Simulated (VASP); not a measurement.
Here is a VASP 6.6.1 calculation.

The input INCAR:

```
SYSTEM = Si4N
PREC = Accurate ; ENCUT = 520
EDIFF = 1E-6 ; ISMEAR = 0
SIGMA = 0.1 ; LREAL = .False.
LASPH = .True. ; NELM = 80
ALGO = Normal ; ISIF = 2
LWAVE = .False. ; LCHARG = .False.
GGA = PE ; NBANDS = 18
```

Contents of KPOINTS:

```
regular mesh
0
Gamma
  6 6 6
  0 0 0
```

The input POSCAR:

```
Si4N
1.0
   -2.0848538000      2.7737403400      2.8816808700
    2.0848538000     -2.7737403400      2.8816808700
    2.0848538000      2.7737403400     -2.8816808700
Si N
4 1
Direct
    0.2224495900      0.2224495900      0.0000000000
    0.7775504100      0.7775504100      0.0000000000
    0.3614564700      0.8614564700      0.5000000000
    0.6385435300      0.1385435300      0.5000000000
    0.5000000000      0.5000000000      0.0000000000
```

Potentials or basis: VASP PAW PBE potentials, release 64 (Si, N).

Launch:

```console
$ cat potpaw_PBE.64/Si/POTCAR potpaw_PBE.64/N/POTCAR > POTCAR
$ mpirun -np 1 vasp_std > vasp.out
```

**Question.** What does it give for the band gap on the k mesh?

**Answer.** Zero (an odd number of electrons rules out a gap without spin polarisation).

**Question.** What does it give for the largest force?

**Answer.** 31.683 eV/Å.

**Question.** What does it give for the pressure?

**Answer.** 70.5 GPa.

Stress tensor (GPa, compression positive):
```
 44.84   0.00   0.00
  0.00  -2.80   0.00
  0.00   0.00 169.39
```

Caveat: the stress differs along the axes, from -3 to 169 GPa; an odd number of electrons without spin polarisation forces a metal; a magnetic or distorted state may lie lower.

Run time: the PBE single point behind this (5 atoms in its input) took 62 s on one MPI rank of Intel Xeon Platinum 8488C (Sapphire Rapids). The host was shared with other jobs, which can slow a run.
